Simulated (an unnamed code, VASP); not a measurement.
**One calculation of Ni, two programs**

```xyz
6
Lattice="2.4894 0.0000 0.0000 0.0000 2.4894 0.0000 0.0000 0.0000 24.8013" Properties=species:S:1:pos:R:3 pbc="T T T"
Ni    0.6223    0.6223    8.0503
Ni    1.8670    1.8670    9.7462
Ni    0.6223    0.6223   11.5204
Ni    1.8670    1.8670   13.2809
Ni    0.6223    0.6223   15.0551
Ni    1.8670    1.8670   16.7510
```

Alike in both runs: functional PBE; k mesh 16 × 16 × 1; occupations fermi-dirac, width 0.1 eV; collinear spin.

The unnamed code relaxed the structure, and its values are those at the end. VASP's run is a single point on that final structure, the one shown.

```csv
,VASP,unnamed code
version,VASP 6.6.1,unnamed code
potentials or method,"VASP PAW PBE potentials, release 64 (Ni), cutoff 520 eV","all-electron LAPW, scalar-relativistic"
```

The unnamed code gave:

```
rms of the force components (eV/Å)                            : 0.000
net moment per atom (μB)                                      : 0.66
size of the moment on the site where the two differ most (μB) : 0.68
```

Problem. Estimate VASP's values.

Solution. rms of the force components (eV/Å): 0.003; net moment per atom (μB): 0.65; size of the moment on the site where the two differ most (μB): 0.64.

Site moments also hang on the region over which each program counts them. The unnamed code ran all-electron here, and VASP with PAW potentials.

Time and hardware:

|  | unnamed code | VASP |
| --- | --- | --- |
| wall time | 9.9 min | not given |
| run on | 3 threads | 4 cores (one MPI rank each) |
| processor | Arm Neoverse V1 | Intel Xeon Platinum 8488C (Sapphire Rapids) |
| launch command | `dft run input.yaml --threads 3 --pin off --max-ram 9216MiB --backend cpu --events-out ev --progress --plain --runs-dir out` | `mpirun -np 4 vasp_std > vasp.out` |

Each run was timed once on a shared host, so it is rough. The unnamed code's time covers its whole relaxation, of 2 steps. The unnamed code was a development build. These times show the scale of the cost.
